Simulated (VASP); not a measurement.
# TePdS in VASP: settings compared

TePdS is run at these levels: LDA, PBEsol, PBE; tasks: single point.

Program: VASP 6.6.1. These are calculated values, not measurements. Logs are shortened: lines on timing, memory, paths and dates and some standing lists are left out, and cuts for length are marked.

## Step 1: The cell of the first run

The cell holds a slab with vacuum, 3 atoms: a = 3.710 Å, b = 3.710 Å, c = 30.180 Å, α = 90.00°, β = 90.00°, γ = 120.00°.

## Step 2: Single point, LDA

The input, INCAR:

```
ALGO = Normal
DIPOL = 0.5 0.5 0.298
EDIFF = 1E-6
ENCUT = 520
IDIPOL = 3
ISIF = 2
ISMEAR = -1
LASPH = T
LCHARG = F
LDIPOL = T
LREAL = F
LWAVE = F
NBANDS = 18
NELM = 100
PREC = Accurate
SIGMA = 0.02
```

The input, KPOINTS:

```
k-points
0
Gamma
  12 12 1
```

The input, POSCAR:

```
TePdS
1.0
    3.7100272609      0.0000000000      0.0000000000
   -1.8550136305      3.2129778567      0.0000000000
    0.0000000000      0.0000000000     30.1798613056
Pd S Te
1 1 1
Direct
    0.0000000000      0.0000000000      0.3013762377
    0.3333333333      0.6666666667      0.3394598220
    0.6666666667      0.3333333333      0.2538002585
```

Potentials or basis: VASP PAW LDA potentials, release 64 (Pd, S, Te).

Command:

```bash
$ cat potpaw_LDA.64/Pd/POTCAR potpaw_LDA.64/S/POTCAR potpaw_LDA.64/Te/POTCAR > POTCAR
$ mpirun -np 1 vasp_std > vasp.out
```

OUTCAR:

```text
EDIFF = 1E-6
   ENCUT = 520
   ISIF = 2
   ISMEAR = -1
   LASPH = T
   LREAL = F
   NELM = 100
   PREC = Accurate

 ion  position               nearest neighbor table
   1  0.000  0.000  0.301-   2 2.43   2 2.43   2 2.43   3 2.58   3 2.58   3 2.58
   2  0.333  0.667  0.339-   1 2.43   1 2.43   1 2.43
   3  0.667  0.333  0.254-   1 2.58   1 2.58   1 2.58

  LATTYP: Found a hexagonal cell.
 ALAT       =     3.7100272609
 C/A-ratio  =     8.1346737324

  Lattice vectors:

 A1 = (   3.7100272609,   0.0000000000,   0.0000000000)
 A2 = (  -1.8550136305,   3.2129778567,   0.0000000000)
 A3 = (   0.0000000000,   0.0000000000,  30.1798613056)

Analysis of symmetry for initial positions (statically):
=====================================================================
 Subroutine PRICEL returns:
 Original cell was already a primitive cell.

 Routine SETGRP: Setting up the symmetry group for a
 hexagonal supercell.

 Subroutine GETGRP returns: Found  6 space group operations
 (whereof  6 operations were pure point group operations)
 out of a pool of 24 trial point group operations.

The static configuration has the point symmetry C_3v.

Analysis of symmetry for dynamics (positions and initial velocities):
=====================================================================
 Subroutine PRICEL returns:
 Original cell was already a primitive cell.

 Routine SETGRP: Setting up the symmetry group for a
 hexagonal supercell.

 Subroutine GETGRP returns: Found  6 space group operations
 (whereof  6 operations were pure point group operations)
 out of a pool of 24 trial point group operations.

The dynamic configuration has the point symmetry C_3v.

 Subroutine INISYM returns: Found  6 space group operations
 (whereof  6 operations are pure point group operations),
 and found     1 'primitive' translations

----------------------------------------------------------------------------------------

                                     Primitive cell

  volume of cell :     359.7511

  direct lattice vectors                    reciprocal lattice vectors
     3.710027261  0.000000000  0.000000000     0.269539798  0.155618875  0.000000000
    -1.855013631  3.212977857  0.000000000     0.000000000  0.311237750  0.000000000
     0.000000000  0.000000000 30.179861306     0.000000000  0.000000000  0.033134678

  length of vectors
     3.710027261  3.710027261 30.179861306     0.311237750  0.311237750  0.033134678

  position of ions in fractional coordinates (direct lattice)
     0.000000000  0.000000000  0.301376238
     0.333333333  0.666666667  0.339459822
     0.666666667  0.333333333  0.253800259

  ion indices of the primitive-cell ions
   primitive index   ion index
                 1           1
                 2           2
                 3           3

----------------------------------------------------------------------------------------

 KPOINTS: k-points

Automatic generation of k-mesh.
 Grid dimensions read from file:
 generate k-points for:   12   12    1

 Generating k-lattice:

  Cartesian coordinates                     Fractional coordinates (reciprocal lattice)
     0.022461650  0.012968240  0.000000000     0.083333333  0.000000000  0.000000000
     0.000000000  0.025936479  0.000000000     0.000000000  0.083333333  0.000000000
     0.000000000  0.000000000  0.033134678     0.000000000  0.000000000  1.000000000

  Length of vectors
     0.025936479  0.025936479  0.033134678

  Shift w.r.t. Gamma in fractional coordinates (k-lattice)
     0.000000000  0.000000000  0.000000000

 Subroutine IBZKPT returns following result:
 ===========================================

 Found     19 irreducible k-points:

 Following reciprocal coordinates:
            Coordinates               Weight
  0.000000  0.000000  0.000000      1.000000
  0.083333  0.000000  0.000000      6.000000
  0.166667  0.000000  0.000000      6.000000
  0.250000  0.000000  0.000000      6.000000
  0.333333  0.000000  0.000000      6.000000
  0.416667 -0.000000  0.000000      6.000000
[... 11 lines left out ...]
  0.333333  0.250000  0.000000     12.000000
  0.333333  0.333333  0.000000      2.000000
   k-points           NKPTS =     19   k-points in BZ     NKDIM =     19   number of bands    NBANDS=     18
   number of dos      NEDOS =    301   number of ions     NIONS =      3
   total plane-waves  NPLWV = 175616
   dimension x,y,z NGX =    28 NGY =   28 NGZ =  224
   dimension x,y,z NGXF=    56 NGYF=   56 NGZF=  448
   ions per type =               1   1   1
   NGX,Y,Z   is equivalent  to a cutoff of  12.55, 12.55, 12.34 a.u.
   NGXF,Y,Z  is equivalent  to a cutoff of  25.09, 25.09, 24.68 a.u.
 SYSTEM =  unknown system
   PREC   = accura    normal or accurate (medium, high low for compatibility)
   ISTART =      0    job   : 0-new  1-cont  2-samecut
   ICHARG =      2    charge: 1-file 2-atom 10-const
   ISPIN  =      1    spin polarized calculation?
[... 103 lines left out ...]
      4      -8.4372      2.00000
      5      -8.0320      2.00000
      6      -7.4796      2.00000
[... 10 lines left out ...]
     17       3.1173      0.00000
     18       3.3259      0.00000

 k-point     5 :       0.3333    0.0000    0.0000
  band No.  band energies     occupation
      1     -15.8590      2.00000
      2     -14.7544      2.00000
      3      -8.8513      2.00000
      4      -8.3357      2.00000
      5      -8.1889      2.00000
      6      -7.4417      2.00000
[... 10 lines left out ...]
     17       3.3390      0.00000
     18       3.9504      0.00000

 k-point     6 :       0.4167   -0.0000    0.0000
  band No.  band energies     occupation
      1     -15.5891      2.00000
      2     -14.6671      2.00000
      3      -9.2565      2.00000
      4      -8.2956      2.00000
      5      -8.0447      2.00000
      6      -7.2289      2.00000
[... 10 lines left out ...]
     17       4.1192      0.00000
     18       4.3670      0.00000

 k-point     7 :       0.5000    0.0000    0.0000
  band No.  band energies     occupation
      1     -15.4934      2.00000
      2     -14.6155      2.00000
      3      -9.4738      2.00000
      4      -8.2888      2.00000
      5      -7.8427      2.00000
      6      -7.1900      2.00000
[... 10 lines left out ...]
     17       4.1031      0.00000
     18       4.7984      0.00000

 k-point     8 :       0.0833    0.0833    0.0000
  band No.  band energies     occupation
      1     -16.6028      2.00000
      2     -14.8670      2.00000
      3      -8.8161      2.00000
      4      -8.6108      2.00000
      5      -8.3039      2.00000
      6      -7.0039      2.00000
[... 10 lines left out ...]
     17       2.7122      0.00000
     18       3.0176      0.00000
[... 124 lines left out ...]
     17       3.7393      0.00000
     18       4.1350      0.00000

 k-point    15 :       0.3333    0.1667    0.0000
  band No.  band energies     occupation
      1     -15.5254      2.00000
      2     -14.5951      2.00000
      3      -9.0569      2.00000
      4      -8.4277      2.00000
      5      -7.8194      2.00000
      6      -7.3656      2.00000
[... 10 lines left out ...]
     17       4.1590      0.00000
     18       4.4838      0.00000

 k-point    16 :       0.4167    0.1667    0.0000
  band No.  band energies     occupation
      1     -15.4537      2.00000
      2     -14.5334      2.00000
      3      -9.2305      2.00000
      4      -8.4212      2.00000
      5      -7.6976      2.00000
      6      -7.2641      2.00000
[... 10 lines left out ...]
     17       4.2536      0.00000
     18       4.6365      0.00000

 k-point    17 :       0.2500    0.2500    0.0000
  band No.  band energies     occupation
      1     -15.5356      2.00000
      2     -14.5887      2.00000
      3      -8.8555      2.00000
      4      -8.4356      2.00000
      5      -7.7763      2.00000
      6      -7.6335      2.00000
[... 10 lines left out ...]
     17       4.4460      0.00000
     18       4.7375      0.00000

 k-point    18 :       0.3333    0.2500    0.0000
  band No.  band energies     occupation
      1     -15.4345      2.00000
      2     -14.4799      2.00000
      3      -8.9606      2.00000
      4      -8.4422      2.00000
      5      -7.9145      2.00000
      6      -7.4036      2.00000
[... 10 lines left out ...]
     17       4.7901      0.00000
     18       5.1511      0.00000

 k-point    19 :       0.3333    0.3333    0.0000
  band No.  band energies     occupation
      1     -15.4072      2.00000
      2     -14.4274      2.00000
      3      -8.8253      2.00000
      4      -8.3279      2.00000
      5      -8.3200      2.00000
      6      -7.2784      2.00000
[... 10 lines left out ...]
     17       5.2889      0.00000
     18       5.3532      0.00000

------------------------ aborting loop because EDIFF is reached ----------------------------------------

 vacuum level on the upper side and lower side of the slab       (xc-potential included)         0.693        -0.706

  FORCE on cell =-STRESS in cart. coord.  units (eV):
  Direction    XX          YY          ZZ          XY          YZ          ZX
  --------------------------------------------------------------------------------------
  -------------------------------------------------------------------------------------
  Total        0.0032381      0.0032381     -0.0064054     -0.0000000      0.0000000     -0.0000000
  in kB        0.0144211      0.0144211     -0.0285268     -0.0000000      0.0000000     -0.0000000
  external PRESSURE =       0.0001051 kB  Pullay stress =       0.0000000 kB

 VOLUME and BASIS-vectors are now :
 -----------------------------------------------------------------------------
  energy-cutoff  :      520.00
  volume of cell :      359.75
      direct lattice vectors                 reciprocal lattice vectors
     3.710027261  0.000000000  0.000000000     0.269539798  0.155618875  0.000000000
    -1.855013631  3.212977857  0.000000000     0.000000000  0.311237750  0.000000000
     0.000000000  0.000000000 30.179861306     0.000000000  0.000000000  0.033134678

 POSITION                                       TOTAL-FORCE (eV/Angst)
 -----------------------------------------------------------------------------------
      0.00000      0.00000      9.09549         0.000000     -0.000000      0.009169
     -0.00000      2.14199     10.24485        -0.000000      0.000000     -0.002315
      1.85501      1.07099      7.65966        -0.000000      0.000000     -0.006854
 -----------------------------------------------------------------------------------
    total drift:                               -0.000000     -0.000000      0.000231

  FREE ENERGIE OF THE ION-ELECTRON SYSTEM (eV)
  ---------------------------------------------------
  free  energy   TOTEN  =       -15.3632239646 eV

  energy  without entropy=      -15.3632206974  energy(sigma->0) =      -15.36322233

 vacuum level on the upper side and lower side of the slab         2.931         1.508
```

It took 2.2 min on 1 thread of Intel Xeon 6975P-C (Granite Rapids), shared host; peak memory 0.42 GiB.

What came out:

```
Free energy            : -15.3632 eV
Largest force          : 0.009 eV/Å
Band gap on the k mesh : 0.33 eV (least direct gap 0.97 eV)
```

Forces on the atoms (eV/Å):
```
Pd   0.000  0.000  0.009
S    0.000  0.000 -0.002
Te   0.000  0.000 -0.007
```

Caveat: spin-orbit coupling is left out, which moves the levels of the heavy elements.

## Step 3: Single point, PBEsol

This run uses another cell than the first one.

The input, INCAR:

```
SYSTEM = TePdS
  PREC = Accurate
  ENCUT = 520
  EDIFF = 1E-6
  ISMEAR = -1
  SIGMA = 0.02
  LREAL = .FALSE.
  LASPH = .TRUE.
  NELM = 80
  ALGO = Normal
  ISIF = 2
  LWAVE = .FALSE.
  LCHARG = .FALSE.
  LDIPOL = .TRUE.
  IDIPOL = 3
  DIPOL = 0.5 0.5 0.298
  GGA = PS
  NBANDS = 18
```

The input, KPOINTS:

```
Automatic mesh
0
G
  12 12 1
  0 0 0
```

The input, POSCAR:

```
TePdS
1.0
    3.7416417129      0.0000000000      0.0000000000
   -1.8708208565      3.2403567752      0.0000000000
    0.0000000000      0.0000000000     30.1798613056
Pd S Te
1 1 1
Direct
    0.0000000000      0.0000000000      0.3013501602
    0.3333333333      0.6666666667      0.3396428073
    0.6666666667      0.3333333333      0.2536433507
```

Potentials or basis: VASP PAW PBE potentials, release 64 (Pd, S, Te).

Command:

```bash
$ cat potpaw_PBE.64/Pd/POTCAR potpaw_PBE.64/S/POTCAR potpaw_PBE.64/Te/POTCAR > POTCAR
$ mpirun -np 1 vasp_std > vasp.out
```

Run time: 2.7 min. Hardware: 1 thread of Intel Xeon 6975P-C (Granite Rapids), shared host; peak memory 0.51 GiB.

Results (log left out):

| Quantity | Value |
| --- | --- |
| Free energy | -14.3272 eV |
| Largest force | 0.015 eV/Å |
| Band gap on the k mesh | 0.37 eV (least direct gap 0.95 eV) |

Forces on the atoms (eV/Å):
```
Pd   0.000  0.000  0.006
S    0.000  0.000 -0.015
Te   0.000  0.000  0.010
```

Levels at points of the mesh, in eV from the valence-band top:
| k point | band 9 | band 10 | band 11 | band 12 | band 13 | band 14 |
| --- | --- | --- | --- | --- | --- | --- |
| (0.00, 0.00, 0.00) | -0.55 | 0.00 | 0.00 | 2.33 | 2.33 | 4.04 |
| (0.50, 0.00, 0.00) | -2.44 | -1.96 | -1.44 | 1.48 | 1.93 | 4.44 |

Caveat: the PAW data sets were made with another functional, which shifts forces and pressure a little; spin-orbit coupling is left out, which moves the levels of the heavy elements.

## Step 4: Single point, PBE

This run uses another cell than the first one.

The input, INCAR:

```
SYSTEM = TePdS
ALGO     = Normal         ! electronic algorithm
DIPOL    = 0.5 0.5 0.298
EDIFF    = 1E-6           ! SCF threshold, eV
ENCUT    = 520            ! plane-wave cutoff, eV
GGA      = PE             ! functional
IDIPOL   = 3            
ISIF     = 2              ! what is computed and relaxed
ISMEAR   = -1             ! smearing method
LASPH    = .True.         ! aspherical terms in the spheres
LCHARG   = .True.         ! write CHGCAR
LDIPOL   = .True.       
LELF     = .True.         ! ELF
LREAL    = .False.        ! projectors in reciprocal space
LVACPOTAV= .True.       
LVHAR    = .True.       
LWAVE    = .False.        ! write WAVECAR
NBANDS   = 18             ! bands
NELM     = 60             ! most SCF steps
PREC     = Accurate       ! precision mode
SIGMA    = 0.02           ! smearing width, eV
```

The input, KPOINTS:

```
k-points
0
Gamma
  12 12 1
  0 0 0
```

The input, POSCAR:

```
TePdS
1.0
    3.7621815167      0.0000000000      0.0000000000
   -1.8810907584      3.2581447671      0.0000000000
    0.0000000000      0.0000000000     30.1798613056
Pd S Te
1 1 1
Direct
    0.0000000000      0.0000000000      0.3011075238
    0.3333333333      0.6666666667      0.3405469110
    0.6666666667      0.3333333333      0.2529818834
```

Command:

```bash
$ cat potpaw_PBE.64/Pd/POTCAR potpaw_PBE.64/S/POTCAR potpaw_PBE.64/Te/POTCAR > POTCAR
$ mpirun -np 1 vasp_std > vasp.out
```

Wall time 2.4 min (1 thread of Intel Xeon 6975P-C (Granite Rapids), shared host); peak memory 0.5 GiB.

It converged, with:

| Property | Result |
| --- | --- |
| Free energy | -12.9147 eV |
| Largest force | 0.169 eV/Å |
| Band gap on the k mesh | 0.39 eV (least direct gap 0.98 eV) |

Forces in eV/Å, atoms in the order of the input:
```
Pd   0.000  0.000  0.169
S    0.000  0.000 -0.006
Te   0.000  0.000 -0.163
```

Levels at points of the mesh, in eV from the valence-band top:
```tsv
k point	band 8	band 9	band 10	band 11	band 12	band 13	band 14	band 15
(0.00, 0.00, 0.00)	-1.84	-0.57	0.00	0.00	2.25	2.25	3.97	4.80
(0.50, 0.00, 0.00)	-2.88	-2.36	-1.84	-1.42	1.43	1.85	4.47	5.64
```

Caveat: spin-orbit coupling is left out, which moves the levels of the heavy elements.

## Step 5: Single point, LDA

This run uses another cell than the first one.

The input, INCAR:

```
SYSTEM = TePdS
PREC = Accurate
ENCUT = 520
EDIFF = 1E-6
ISMEAR = 0
SIGMA = 0.01
LREAL = .FALSE.
LASPH = .TRUE.
NELM = 80
ALGO = Normal
ISIF = 2
LWAVE = .FALSE.
LCHARG = .TRUE.
LDIPOL = .TRUE.
IDIPOL = 3
DIPOL = 0.5 0.5 0.298
LELF = .TRUE.
LVHAR = .TRUE.
LVACPOTAV = .TRUE.
NBANDS = 18
```

The input, KPOINTS:

```
Automatic mesh
0
G
  12 12 1
  0 0 0
```

POSCAR is that of step 4.

Potentials or basis: VASP PAW LDA potentials, release 64 (Pd, S, Te).

Command:

```bash
$ cat potpaw_LDA.64/Pd/POTCAR potpaw_LDA.64/S/POTCAR potpaw_LDA.64/Te/POTCAR > POTCAR
$ mpirun -np 1 vasp_std > vasp.out
```

It took 2.1 min on 1 thread of Intel Xeon 6975P-C (Granite Rapids), shared host; peak memory 0.42 GiB.

The run converged. Its results:

| Quantity | Value |
| --- | --- |
| Free energy | -15.3173 eV |
| Largest force | 0.603 eV/Å |
| Band gap on the k mesh | 0.37 eV (least direct gap 0.94 eV) |

Forces on the atoms (eV/Å):
```
Pd   0.000  0.000  0.060
S    0.000  0.000 -0.603
Te   0.000  0.000  0.543
```

Levels at points of the mesh, in eV from the valence-band top:
```csv
k point,band 9,band 10,band 11,band 12,band 13,band 14
"(0.00, 0.00, 0.00)",-0.58,0.00,0.00,2.24,2.24,4.07
"(0.50, 0.00, 0.00)",-2.36,-1.85,-1.43,1.42,1.84,4.37
```

Caveat: spin-orbit coupling is left out, which moves the levels of the heavy elements.

## Step 6: Summary

```tsv
level	potentials or basis	cell	smearing	gap on the mesh (eV)	largest force (eV/Å)
LDA	VASP PAW LDA potentials, release 64 (Pd, S, Te)	a = 3.710, b = 3.710, c = 30.180 Å, angles 90.0, 90.0, 120.0°, 3 atoms, atomic positions A	fermi-dirac 0.02 eV	0.33	0.01
PBEsol	VASP PAW PBE potentials, release 64 (Pd, S, Te)	a = 3.742, b = 3.742, c = 30.180 Å, angles 90.0, 90.0, 120.0°, 3 atoms, atomic positions A	fermi-dirac 0.02 eV	0.37	0.02
PBE	VASP PAW PBE potentials, release 64 (Pd, S, Te)	a = 3.762, b = 3.762, c = 30.180 Å, angles 90.0, 90.0, 120.0°, 3 atoms, atomic positions B	fermi-dirac 0.02 eV	0.39	0.17
LDA	VASP PAW LDA potentials, release 64 (Pd, S, Te)	a = 3.762, b = 3.762, c = 30.180 Å, angles 90.0, 90.0, 120.0°, 3 atoms, atomic positions B	gaussian 0.01 eV	0.37	0.60
```

Alike in all rows: task single point; no spin polarisation; k mesh 12 × 12 × 1; cutoff (eV) 520.

Caveats: spin-orbit coupling is left out, which moves the levels of the heavy elements; the PAW data sets were made with another functional, which shifts forces and pressure a little (at least some runs).

Total energies depend on the potentials used, so only differences within one code and one set of settings carry meaning.
